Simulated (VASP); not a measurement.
The system is Bi2Se3.

```
CELL_PARAMETERS angstrom
3.95147 0.00000 0.00000
0.00000 3.95147 0.00000
0.00000 0.00000 9.24541
ATOMIC_POSITIONS crystal
Bi 0.50000 0.50000 0.53975
Bi 0.00000 0.00000 0.75620
Se 0.00000 0.00000 0.42149
Se 0.50000 0.00000 0.04578
Se 0.00000 0.50000 0.04578
```

The cell was generated, and may not be a known phase.

| Quantity | Value |
| --- | --- |
| Program | VASP 6.6.1 |
| Task | relaxation of cell and atoms |
| Functional | PBE |
| Potentials or basis | VASP PAW PBE potentials, release 64 (Bi_d, Se) |
| Cutoff | 500 eV |
| k mesh | 10 × 10 × 4 |
| Occupations | gaussian, width 0.1 eV |
| Spin | no spin polarisation |

At the start: pressure 0.0 GPa; volume 28.87 Å³/atom.

Problem. How do energy, volume and symmetry change on relaxing?

Solution. Over 23 steps the energy falls by 7.7 meV/atom and the volume is 29.31 Å³/atom (+1.5 %); space group P4mm (No. 99, to 0.1 Å) before and after.

Step by step:
```csv
step,energy change (eV),largest force (eV/Å),pressure (GPa),volume (Å³)
1,0.0000,0.2621,0.02,144.36
2,-0.0091,0.2478,-0.12,144.42
3,-0.0185,0.2686,-0.39,144.53
4,-0.0246,0.2307,-0.02,143.59
5,-0.0273,0.1725,0.43,142.55
6,-0.0333,0.0931,0.24,143.19
7,-0.0366,0.0724,0.02,144.14
8,-0.0366,0.0774,0.00,144.20
9,-0.0370,0.0591,0.02,144.26
10,-0.0374,0.0257,0.06,144.37
11,-0.0374,0.0228,0.07,144.42
12,-0.0375,0.0247,-0.08,144.90
13,-0.0375,0.0234,-0.04,144.78
14,-0.0377,0.0199,-0.01,144.82
15,-0.0378,0.0148,0.02,144.88
16,-0.0380,0.0118,0.02,145.03
17,-0.0383,0.0125,0.02,145.35
18,-0.0383,0.0390,0.02,145.98
19,-0.0384,0.0273,0.02,145.70
20,-0.0385,0.0257,-0.03,146.08
21,-0.0386,0.0242,-0.09,146.44
22,-0.0386,0.0160,-0.06,146.48
23,-0.0387,0.0056,-0.02,146.53
```

Final structure:
```
Bi Se
1.0
     4.00251    0.00000    0.00000
     0.00000    4.00251    0.00000
     0.00000    0.00000    9.14667
Bi Se
2 3
Direct
  0.50000 0.50000 0.53635
  0.00000 0.00000 0.77284
  0.00000 0.00000 0.42732
  0.50000 0.00000 0.03625
  0.00000 0.50000 0.03625
```

Caveat: this functional lacks dispersion, which binds layers or chains, so the pressure and a relaxed spacing across them are unreliable.

Run time: a run of the PBE cell relaxation behind this (5 atoms in its input) needed 23 min (wall time) on one MPI rank of Intel Xeon 6975P-C (Granite Rapids). The command was `mpirun -np 1 vasp_std > vasp.out`. The host was shared with other jobs, which can slow a run.
